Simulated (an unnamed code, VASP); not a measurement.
One calculation of Co, two programs

Contents of POSCAR:

```
Co
1.0
    2.2632056103      0.0000000000      0.0000000000
    0.0000000000      2.2632056103      0.0000000000
    0.0000000000      0.0000000000      2.2632056103
Co
1
Direct
    0.0000000000      0.0000000000      0.0000000000
```

INCAR.step1

```
PREC     = Accurate       # precision mode
ENCUT    = 520            # plane-wave cutoff, eV
ISMEAR   = -1             # smearing method
SIGMA    = 0.05           # smearing width, eV
LREAL    = F              # projectors in reciprocal space
LASPH    = T              # aspherical terms in the spheres
NELM     = 150            # most SCF steps
ISPIN    = 2              # spin polarisation
MAGMOM   = 2.085          # initial moments
LMAXMIX  = 4              # l up to which the mixer works
NBANDS   = 14             # bands
GGA      = PE             # functional
ALGO     = Normal         # electronic algorithm
EDIFF    = 1E-4           # SCF threshold, eV
LWAVE    = T              # write WAVECAR
LCHARG   = F              # write CHGCAR
```

Contents of INCAR.step2:

```
PREC     = Accurate       # precision mode
ENCUT    = 520            # plane-wave cutoff, eV
EDIFF    = 1E-7           # SCF threshold, eV
ISMEAR   = -1             # smearing method
SIGMA    = 0.05           # smearing width, eV
LREAL    = F              # projectors in reciprocal space
LASPH    = T              # aspherical terms in the spheres
NELM     = 150            # most SCF steps
ALGO     = Normal         # electronic algorithm
ISIF     = 2              # what is computed and relaxed
LWAVE    = F              # write WAVECAR
LCHARG   = T              # write CHGCAR
ISPIN    = 2              # spin polarisation
MAGMOM   = 2.085          # initial moments
LORBIT   = 11             # projections on sites
LMAXMIX  = 4              # l up to which the mixer works
METAGGA  = R2SCAN         # meta-GGA
LMIXTAU  = T            
LELF     = T              # ELF
LVHAR    = T            
NBANDS   = 14             # bands
ISTART   = 1
```

The input KPOINTS:

```
regular mesh
0
Gamma
  15 15 15
```

Input for the unnamed code:

```yaml
crystal:
  lattice:
    - [2.2632056103, 0.0, 0.0]
    - [0.0, 2.2632056103, 0.0]
    - [0.0, 0.0, 2.2632056103]
  atoms:
    - { symbol: Co, position: [0.0, 0.0, 0.0], spin: 2.085 }
hamiltonian:
  xc: r2scan
  pseudopotentials:
    kind: paw
    paw:
      Co: "pseudopotentials/Co.paw"
basis:
  ecutwfc: 500
  fft_grid_basis: typed
kpoints:
  mp_grid: { grid: [15, 15, 15], shift: [0, 0, 0] }
magnetization:
  spin_polarized: true
scf:
  occupations: { method: fermi_dirac, width: 0.05 }
  lower_state_search: "off"
output:
  stress: true
```

Alike in both runs: task single point; functional r2SCAN; k mesh 15 × 15 × 15; occupations fermi-dirac, width 0.05 eV; collinear spin.

|  | VASP | unnamed code |
| --- | --- | --- |
| version | VASP 6.6.1 | unnamed code |
| potentials or method | VASP PAW PBE potentials, release 64 (Co) | plane waves (500 eV) with PAW, scalar-relativistic |
| plane-wave cutoff (eV) | 520 | 500 |
| valence electrons in the cell | 9 | 17 |

The unnamed code gave:

```
pressure (GPa)                                                : 15.9
net moment per atom (μB)                                      : 1.99
size of the moment on the site where the two differ most (μB) : 2.04
```

Problem. Estimate VASP's values.

Solution. Pressure (GPa): 15.6; net moment per atom (μB): 1.98; size of the moment on the site where the two differ most (μB): 2.02.

VASP's potentials were made for PBE, not for r2SCAN. Site moments also hang on the region over which each program counts them. With one functional, cell and mesh, what is left measures potentials, basis and numerics. VASP's potentials hold 9 valence electrons a cell and the unnamed code's 17, so a difference there can come from the potentials and not from the codes. The unnamed code's warnings: stability check not made.

Run times:

- unnamed code: 14 s of wall time on 1 thread of an Intel Xeon Platinum 8259CL (Skylake/Cascade Lake), started by `dft run input.yaml --threads 1 --pin off --max-ram 3584MiB --backend cpu --events-out ev --progress --plain --runs-dir out`.

Each run was timed once on a host shared with other jobs, which can slow it. A run may also have computed things that aren't shown. The unnamed code was a development build. These times show the scale of the cost.
